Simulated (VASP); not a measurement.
# CdS (P6_3mc) in VASP: notebook

CdS is run at these levels: LDA, PBE; tasks: single point.

All numbers are computed with VASP 6.6.1; they aren't measurements. Logs are shortened: lines on timing, memory, paths and dates and some standing lists are left out, and cuts for length are marked.

## (1) The cell of the first run

Symmetry: P6_3mc, No. 186, hexagonal system. Conventional cell: a = 4.136 Å, b = 4.136 Å, c = 6.753 Å, α = 90.00°, β = 90.00°, γ = 120.00°. Cd (site symmetry 3m) has 4 S at 2.53 to 2.54 Å within 3.3 Å. Within 3.3 Å of S (site symmetry 3m) lie 4 Cd at 2.53 to 2.54 Å.

## (2) Single point, LDA

The input, INCAR:

```
SYSTEM = CdS
ALGO     = Normal         ! electronic algorithm
EDIFF    = 1E-6           ! SCF threshold, eV
ENCUT    = 500            ! plane-wave cutoff, eV
GGA      = CA             ! functional
GGA_COMPAT= .False.      
ISIF     = 2              ! what is computed and relaxed
ISMEAR   = 0              ! smearing method
LASPH    = .True.         ! aspherical terms in the spheres
LCHARG   = .True.         ! write CHGCAR
LELF     = .True.         ! ELF
LREAL    = .False.        ! projectors in reciprocal space
LVHAR    = .True.       
LWAVE    = .False.        ! write WAVECAR
NBANDS   = 26             ! bands
NELM     = 120            ! most SCF steps
PREC     = Accurate       ! precision mode
SIGMA    = 0.05           ! smearing width, eV
```

The input, KPOINTS:

```
k-points
0
Gamma
  8 8 5
  0 0 0
```

The input, POSCAR:

```
CdS
1.0
    4.1360000000      0.0000000000      0.0000000000
   -2.0680000000      3.5818810700      0.0000000000
    0.0000000000      0.0000000000      6.7532780000
Cd S
2 2
Direct
    0.3333333333      0.6666666667      0.0005914665
    0.6666666667      0.3333333333      0.5005914665
    0.3333333333      0.6666666667      0.3764085335
    0.6666666667      0.3333333333      0.8764085335
```

Potentials or basis: VASP PAW LDA potentials, release 64 (Cd, S).

The run is started by

```console
> cat potpaw_LDA.64/Cd/POTCAR potpaw_LDA.64/S/POTCAR > POTCAR
> mpirun -np 1 vasp_std > vasp.out
```

OUTCAR:

```text
SYSTEM = CdS
   EDIFF = 1E-6
   ENCUT = 500
   GGA = CA
   ISIF = 2
   ISMEAR = 0
   LASPH = .True.
   LREAL = .False.
   NELM = 120
   PREC = Accurate

 ion  position               nearest neighbor table
   1  0.333  0.667  0.001-   4 2.53   4 2.53   4 2.53   3 2.54
   2  0.667  0.333  0.501-   3 2.53   3 2.53   3 2.53   4 2.54
   3  0.333  0.667  0.376-   2 2.53   2 2.53   2 2.53   1 2.54
   4  0.667  0.333  0.876-   1 2.53   1 2.53   1 2.53   2 2.54

  LATTYP: Found a hexagonal cell.
 ALAT       =     4.1360000000
 C/A-ratio  =     1.6328041586

  Lattice vectors:

 A1 = (   4.1360000000,   0.0000000000,   0.0000000000)
 A2 = (  -2.0680000000,   3.5818810700,   0.0000000000)
 A3 = (   0.0000000000,   0.0000000000,   6.7532780000)

Analysis of symmetry for initial positions (statically):
=====================================================================
 Subroutine PRICEL returns:
 Original cell was already a primitive cell.

 Routine SETGRP: Setting up the symmetry group for a
 hexagonal supercell.

 Subroutine GETGRP returns: Found 12 space group operations
 (whereof  6 operations were pure point group operations)
 out of a pool of 24 trial point group operations.

The static configuration has the point symmetry C_3v.
 The point group associated with its full space group is C_6v.

Analysis of symmetry for dynamics (positions and initial velocities):
=====================================================================
 Subroutine PRICEL returns:
 Original cell was already a primitive cell.

 Routine SETGRP: Setting up the symmetry group for a
 hexagonal supercell.

 Subroutine GETGRP returns: Found 12 space group operations
 (whereof  6 operations were pure point group operations)
 out of a pool of 24 trial point group operations.

The dynamic configuration has the point symmetry C_3v.
 The point group associated with its full space group is C_6v.

 Subroutine INISYM returns: Found 12 space group operations
 (whereof  6 operations are pure point group operations),
 and found     1 'primitive' translations

----------------------------------------------------------------------------------------

                                     Primitive cell

  volume of cell :     100.0475

  direct lattice vectors                    reciprocal lattice vectors
     4.136000000  0.000000000  0.000000000     0.241779497  0.139591458  0.000000000
    -2.068000000  3.581881070  0.000000000     0.000000000  0.279182915  0.000000000
     0.000000000  0.000000000  6.753278000     0.000000000  0.000000000  0.148076238

  length of vectors
     4.136000000  4.136000000  6.753278000     0.279182915  0.279182915  0.148076238

  position of ions in fractional coordinates (direct lattice)
     0.333333333  0.666666667  0.000591466
     0.666666667  0.333333333  0.500591466
     0.333333333  0.666666667  0.376408533
     0.666666667  0.333333333  0.876408533

  ion indices of the primitive-cell ions
   primitive index   ion index
                 1           1
                 2           2
                 3           3
                 4           4

----------------------------------------------------------------------------------------

 KPOINTS: k-points

Automatic generation of k-mesh.
 Grid dimensions read from file:
 generate k-points for:    8    8    5

 Generating k-lattice:

  Cartesian coordinates                     Fractional coordinates (reciprocal lattice)
     0.030222437  0.017448932  0.000000000     0.125000000 -0.000000000  0.000000000
     0.000000000  0.034897864  0.000000000     0.000000000  0.125000000  0.000000000
     0.000000000  0.000000000  0.029615248     0.000000000  0.000000000  0.200000000

  Length of vectors
     0.034897864  0.034897864  0.029615248

  Shift w.r.t. Gamma in fractional coordinates (k-lattice)
     0.000000000  0.000000000  0.000000000

 Subroutine IBZKPT returns following result:
 ===========================================

 Found     30 irreducible k-points:

 Following reciprocal coordinates:
            Coordinates               Weight
  0.000000  0.000000  0.000000      1.000000
  0.125000  0.000000  0.000000      6.000000
  0.250000  0.000000  0.000000      6.000000
  0.375000  0.000000  0.000000      6.000000
  0.500000  0.000000  0.000000      3.000000
  0.125000  0.125000  0.000000      6.000000
[... 16 lines left out ...]
  0.250000  0.000000  0.400000     12.000000
  0.375000  0.000000  0.400000     12.000000
 [... further k-points ...]
   k-points           NKPTS =     30   k-points in BZ     NKDIM =     30   number of bands    NBANDS=     26
   number of dos      NEDOS =    301   number of ions     NIONS =      4
   total plane-waves  NPLWV =  45000
   dimension x,y,z NGX =    30 NGY =   30 NGZ =   50
   dimension x,y,z NGXF=    60 NGYF=   60 NGZF=  100
   ions per type =               2   2
   NGX,Y,Z   is equivalent  to a cutoff of  12.06, 12.06, 12.31 a.u.
   NGXF,Y,Z  is equivalent  to a cutoff of  24.12, 24.12, 24.62 a.u.
 SYSTEM =  CdS
   PREC   = accura    normal or accurate (medium, high low for compatibility)
   ISTART =      0    job   : 0-new  1-cont  2-samecut
   ICHARG =      2    charge: 1-file 2-atom 10-const
   ISPIN  =      1    spin polarized calculation?
   LNONCOLLINEAR =      F non collinear calculations
   LSORBIT =      F    spin-orbit coupling
   LASPH  =      T    aspherical Exc in radial PAW
   ENCUT  =  500.0 eV  36.75 Ry    6.06 a.u.   7.54  7.54 12.31*2*pi/ulx,y,z
   NELM   =    120;   NELMIN=  2; NELMDL= -5     # of ELM steps
   EDIFF  = 0.1E-05   stopping-criterion for ELM
   LREAL  =      F    real-space projection
   EDIFFG = 0.1E-04   stopping-criterion for IOM
   NSW    =      0    number of steps for IOM
   IBRION =     -1    ionic relax: 0-MD 1-quasi-New 2-CG
   NFREE  =      0    steps in history (QN), initial steepest desc. (CG)
   ISIF   =      2    stress and relaxation
   ISYM   =      2    0-nonsym 1-usesym 2-fastsym
   POTIM  = 0.5000    time-step for ionic-motion
   TEBEG  =    0.0;   TEEND  =   0.0 temperature during run
   PSTRESS=    0.0 pullay stress
   NELECT =      36.0000    total number of electrons
   NUPDOWN=      -1.0000    fix difference up-down
   EMIN   =  10.00;   EMAX   =-10.00  energy-range for DOS
   EFERMI =   0.00;   METHOD = LEGACY
   ISMEAR =     0;   SIGMA  =   0.05  broadening in eV -4-tet -1-fermi 0-gaus
   EFERMI_NEDOS =   21; number of points for ismear=-14 and -15
   IALGO  =     38    algorithm
   IMIX   =      4    mixing-type and parameters
     AMIX     =   0.40;   BMIX     =  1.00
     AMIX_MAG =   1.60;   BMIX_MAG =  1.00
  volume/ion in A,a.u.               =      25.01       168.79
  Fermi-wavevector in a.u.,A,eV,Ry     =   1.164413  2.200421 18.447550  1.355857
  Thomas-Fermi vector in A             =   2.300951
   LORBIT       =      0    0 simple, 1 ext, 2 COOP (PROOUT), +10 PAW based schemes
   GGA     = CA    functional components
   LHFCALC =     F    Hartree Fock is set to
   AEXX    =    0.0000 exact exchange contribution
   IVDW    =     0    specifies the selected vdW correction
   LEPSILON=     F    determine dielectric tensor
   LRPA    =     F    only Hartree local field effects (RPA)
 non-spin polarized calculation
 Gauss-broadening in eV      SIGMA  =   0.05
  energy-cutoff  :      500.00
  volume of cell :      100.05
 maximum number of plane-waves:      2563
   NGX = 15   NGY = 15   NGZ = 25

 number of electron      35.9999979 magnetization

 Free energy of the ion-electron system (eV)
  ---------------------------------------------------
  ext. energy  EPLUGINS =         0.00000000
  ---------------------------------------------------
  free energy    TOTEN  =       -14.78879907 eV

  energy without entropy =      -14.78879907  energy(sigma->0) =      -14.78879907

 E-fermi :   1.3181     XC(G=0):  -9.5435

 val. band max:        1.0604639682   @ k =   0.0000   0.0000   0.0000
 cond. band min:       2.0019473763   @ k =   0.0000   0.0000   0.0000
 fundamental gap:      0.9414834081
 Fermi energy:         1.3181117905

 k-point     1 :       0.0000    0.0000    0.0000
  band No.  band energies     occupation
      1     -11.2527      2.00000
      2     -10.8129      2.00000
      3      -6.6759      2.00000
      4      -6.6665      2.00000
      5      -6.6665      2.00000
      6      -6.5837      2.00000
[... 18 lines left out ...]
     25       8.4865      0.00000
     26       8.4865      0.00000

 k-point     2 :       0.1250    0.0000    0.0000
  band No.  band energies     occupation
      1     -11.1960      2.00000
      2     -10.7879      2.00000
      3      -6.6580      2.00000
      4      -6.6440      2.00000
      5      -6.6268      2.00000
      6      -6.5580      2.00000
[... 18 lines left out ...]
     25       8.3650      0.00000
     26       8.8208      0.00000

 k-point     3 :       0.2500    0.0000    0.0000
  band No.  band energies     occupation
      1     -11.0532      2.00000
      2     -10.7322      2.00000
      3      -6.6132      2.00000
      4      -6.5972      2.00000
      5      -6.5201      2.00000
      6      -6.4752      2.00000
[... 18 lines left out ...]
     25       8.8609      0.00000
     26       9.3470      0.00000

 k-point     4 :       0.3750    0.0000    0.0000
  band No.  band energies     occupation
      1     -10.8961      2.00000
      2     -10.6900      2.00000
      3      -6.5821      2.00000
      4      -6.5646      2.00000
      5      -6.4263      2.00000
      6      -6.4000      2.00000
[... 18 lines left out ...]
     25       9.2425      0.00000
     26      10.0704      0.00000
[... 496 lines left out ...]
      1     -11.0509      2.00000
      2     -10.9239      2.00000
      3      -6.6206      2.00000
      4      -6.6174      2.00000
      5      -6.5953      2.00000
      6      -6.5890      2.00000
[... 18 lines left out ...]
     25       8.1026      0.00000
     26       8.2160      0.00000

 k-point    23 :       0.2500    0.0000    0.4000
  band No.  band energies     occupation
      1     -10.9355      2.00000
      2     -10.8357      2.00000
      3      -6.5791      2.00000
      4      -6.5569      2.00000
      5      -6.5460      2.00000
      6      -6.5191      2.00000
[... 18 lines left out ...]
     25       8.4402      0.00000
     26       8.9473      0.00000

 k-point    24 :       0.3750    0.0000    0.4000
  band No.  band energies     occupation
      1     -10.8160      2.00000
      2     -10.7519      2.00000
      3      -6.5653      2.00000
      4      -6.5177      2.00000
      5      -6.5058      2.00000
      6      -6.4541      2.00000
[... 18 lines left out ...]
     25       8.7804      0.00000
     26       9.6052      0.00000

 [... further k-points ...]

------------------------ aborting loop because EDIFF is reached ----------------------------------------

  FORCE on cell =-STRESS in cart. coord.  units (eV):
  Direction    XX          YY          ZZ          XY          YZ          ZX
  --------------------------------------------------------------------------------------
  -------------------------------------------------------------------------------------
  Total       -1.5365537     -1.5365537     -1.6318127      0.0000000      0.0000000     -0.0000000
  in kB      -24.6066229    -24.6066229    -26.1321160      0.0000000      0.0000000     -0.0000000
  external PRESSURE =     -25.1151206 kB  Pullay stress =       0.0000000 kB

 VOLUME and BASIS-vectors are now :
 -----------------------------------------------------------------------------
  energy-cutoff  :      500.00
  volume of cell :      100.05
      direct lattice vectors                 reciprocal lattice vectors
     4.136000000  0.000000000  0.000000000     0.241779497  0.139591458  0.000000000
    -2.068000000  3.581881070  0.000000000     0.000000000  0.279182915  0.000000000
     0.000000000  0.000000000  6.753278000     0.000000000  0.000000000  0.148076238

 POSITION                                       TOTAL-FORCE (eV/Angst)
 -----------------------------------------------------------------------------------
     -0.00000      2.38792      0.00399        -0.000000      0.000000      0.001685
      2.06800      1.19396      3.38063         0.000000      0.000000      0.001685
     -0.00000      2.38792      2.54199         0.000000     -0.000000     -0.001685
      2.06800      1.19396      5.91863        -0.000000      0.000000     -0.001685
 -----------------------------------------------------------------------------------
    total drift:                               -0.000000     -0.000000      0.000102

  FREE ENERGIE OF THE ION-ELECTRON SYSTEM (eV)
  ---------------------------------------------------
  free  energy   TOTEN  =       -14.7887990701 eV

  energy  without entropy=      -14.7887990701  energy(sigma->0) =      -14.78879907
```

Run time: 40 s. Hardware: 1 thread of Intel Xeon (Emerald Rapids), shared host; peak memory 0.2 GiB.

Results:

* Free energy: -14.7888 eV
* Pressure: -2.5 GPa
* Band gap on the k mesh: 0.94 eV

Stress tensor (GPa, compression positive):
```
-2.46  0.00  0.00
 0.00 -2.46  0.00
 0.00  0.00 -2.61
```

Levels at points of the mesh, in eV from the valence-band top:
```tsv
k point	band 14	band 15	band 16	band 17	band 18	band 19	band 20	band 21	band 22	band 23
(0.00, 0.00, 0.00)	-0.76	-0.76	-0.06	0.00	0.00	0.94	2.58	6.30	6.30	6.56
(0.50, 0.00, 0.00)	-3.61	-2.70	-1.90	-1.34	-0.77	3.51	3.68	4.88	6.17	6.86
```

## (3) Single point, PBE

The input, INCAR:

```
  ALGO = Normal
  EDIFF = 1E-6
  ENCUT = 500
  GGA = PE
  GGA_COMPAT = False
  ISIF = 2
  ISMEAR = 0
  LASPH = True
  LCHARG = True
  LELF = True
  LREAL = False
  LVHAR = True
  LWAVE = False
  NBANDS = 26
  NELM = 120
  PREC = Accurate
  SIGMA = 0.03
```

The input, KPOINTS:

```
k-points
0
Gamma
  8 8 5
```

The input, POSCAR:

```
CdS
1.0
    4.1360000000      0.0000000000      0.0000000000
   -2.0680000000      3.5818810700      0.0000000000
    0.0000000000      0.0000000000      6.7532780000
Cd S
2 2
Direct
    0.3333333333      0.6666666667      0.0006541254
    0.6666666667      0.3333333333      0.5006541254
    0.3333333333      0.6666666667      0.3763458746
    0.6666666667      0.3333333333      0.8763458746
```

Potentials or basis: VASP PAW PBE potentials, release 64 (Cd, S).

The run is started by

```console
> cat potpaw_PBE.64/Cd/POTCAR potpaw_PBE.64/S/POTCAR > POTCAR
> mpirun -np 1 vasp_std > vasp.out
```

OUTCAR:

```text
EDIFF = 1E-6
   ENCUT = 500
   GGA = PE
   ISIF = 2
   ISMEAR = 0
   LASPH = True
   LREAL = False
   NELM = 120
   PREC = Accurate

 ion  position               nearest neighbor table
   1  0.333  0.667  0.001-   4 2.53   4 2.53   4 2.53   3 2.54
   2  0.667  0.333  0.501-   3 2.53   3 2.53   3 2.53   4 2.54
   3  0.333  0.667  0.376-   2 2.53   2 2.53   2 2.53   1 2.54
   4  0.667  0.333  0.876-   1 2.53   1 2.53   1 2.53   2 2.54

  LATTYP: Found a hexagonal cell.
 ALAT       =     4.1360000000
 C/A-ratio  =     1.6328041586

  Lattice vectors:

 A1 = (   4.1360000000,   0.0000000000,   0.0000000000)
 A2 = (  -2.0680000000,   3.5818810700,   0.0000000000)
 A3 = (   0.0000000000,   0.0000000000,   6.7532780000)

Analysis of symmetry for initial positions (statically):
=====================================================================
 Subroutine PRICEL returns:
 Original cell was already a primitive cell.

 Routine SETGRP: Setting up the symmetry group for a
 hexagonal supercell.

 Subroutine GETGRP returns: Found 12 space group operations
[... 168 lines left out ...]

  energy without entropy =      -12.26154842  energy(sigma->0) =      -12.26154842

 E-fermi :   1.4098     XC(G=0):  -9.1059

 val. band max:        1.2467755041   @ k =   0.0000   0.0000   0.0000
 cond. band min:       2.4493817780   @ k =   0.0000   0.0000   0.0000
 fundamental gap:      1.2026062739
 Fermi energy:         1.4097725087

 k-point     1 :       0.0000    0.0000    0.0000
  band No.  band energies     occupation
      1     -11.0808      2.00000
      2     -10.6582      2.00000
      3      -6.4381      2.00000
      4      -6.4287      2.00000
      5      -6.4287      2.00000
      6      -6.3454      2.00000
[... 685 lines left out ...]
     25       9.1345      0.00000
     26       9.9638      0.00000

 [... further k-points ...]

------------------------ aborting loop because EDIFF is reached ----------------------------------------

  FORCE on cell =-STRESS in cart. coord.  units (eV):
  Direction    XX          YY          ZZ          XY          YZ          ZX
  --------------------------------------------------------------------------------------
  -------------------------------------------------------------------------------------
  Total        1.6995706      1.6995706      1.6131937      0.0000000     -0.0000000      0.0000000
  in kB       27.2172020     27.2172020     25.8339479      0.0000000     -0.0000000      0.0000000
  external PRESSURE =      26.7561173 kB  Pullay stress =       0.0000000 kB

 VOLUME and BASIS-vectors are now :
 -----------------------------------------------------------------------------
  energy-cutoff  :      500.00
  volume of cell :      100.05
      direct lattice vectors                 reciprocal lattice vectors
     4.136000000  0.000000000  0.000000000     0.241779497  0.139591458  0.000000000
    -2.068000000  3.581881070  0.000000000     0.000000000  0.279182915  0.000000000
     0.000000000  0.000000000  6.753278000     0.000000000  0.000000000  0.148076238

 POSITION                                       TOTAL-FORCE (eV/Angst)
 -----------------------------------------------------------------------------------
     -0.00000      2.38792      0.00442        -0.000000      0.000000      0.001336
      2.06800      1.19396      3.38106         0.000000     -0.000000      0.001336
     -0.00000      2.38792      2.54157         0.000000     -0.000000     -0.001336
      2.06800      1.19396      5.91821        -0.000000      0.000000     -0.001336
 -----------------------------------------------------------------------------------
    total drift:                               -0.000000     -0.000000      0.000055

  FREE ENERGIE OF THE ION-ELECTRON SYSTEM (eV)
  ---------------------------------------------------
  free  energy   TOTEN  =       -12.2615484246 eV

  energy  without entropy=      -12.2615484246  energy(sigma->0) =      -12.26154842
```

OSZICAR:

```text
N       E                     dE             d eps       ncg     rms          rms(c)
DAV:   1     0.241680941787E+03    0.24168E+03   -0.17136E+04  1560   0.123E+03
DAV:   2    -0.173758131167E+00   -0.24185E+03   -0.23407E+03  1714   0.314E+02
DAV:   3    -0.132088359207E+02   -0.13035E+02   -0.12955E+02  1894   0.731E+01
DAV:   4    -0.133459789366E+02   -0.13714E+00   -0.13698E+00  1788   0.716E+00
DAV:   5    -0.133481294937E+02   -0.21506E-02   -0.21505E-02  1886   0.900E-01    0.113E+01
DAV:   6    -0.122847836720E+02    0.10633E+01   -0.19056E+00  2064   0.142E+01    0.892E+00
DAV:   7    -0.122658162612E+02    0.18967E-01   -0.73942E-01  1638   0.457E+00    0.397E+00
DAV:   8    -0.122624349852E+02    0.33813E-02   -0.89856E-02  1672   0.296E+00    0.553E-01
DAV:   9    -0.122612171263E+02    0.12179E-02   -0.14904E-02  1712   0.152E+00    0.160E-01
DAV:  10    -0.122613928709E+02   -0.17574E-03   -0.12727E-03  1690   0.367E-01    0.115E-01
DAV:  11    -0.122615443578E+02   -0.15149E-03   -0.29381E-04  1736   0.120E-01    0.831E-02
DAV:  12    -0.122615436186E+02    0.73922E-06   -0.15603E-04  1646   0.972E-02    0.160E-02
DAV:  13    -0.122615477976E+02   -0.41790E-05   -0.18851E-05  1830   0.265E-02    0.574E-03
DAV:  14    -0.122615484246E+02   -0.62703E-06   -0.23508E-06  1402   0.138E-02
   1 F= -.12261548E+02 E0= -.12261548E+02  d E =-.159965E-16
```

Run time: 75 s. Hardware: 1 thread of Intel Xeon 8481C, shared host; peak memory 0.23 GiB.

Results:

* Free energy: -12.2615 eV
* Pressure: 2.7 GPa
* Band gap on the k mesh: 1.20 eV

Stress tensor (GPa, compression positive):
```
2.72 0.00 0.00
0.00 2.72 0.00
0.00 0.00 2.58
```
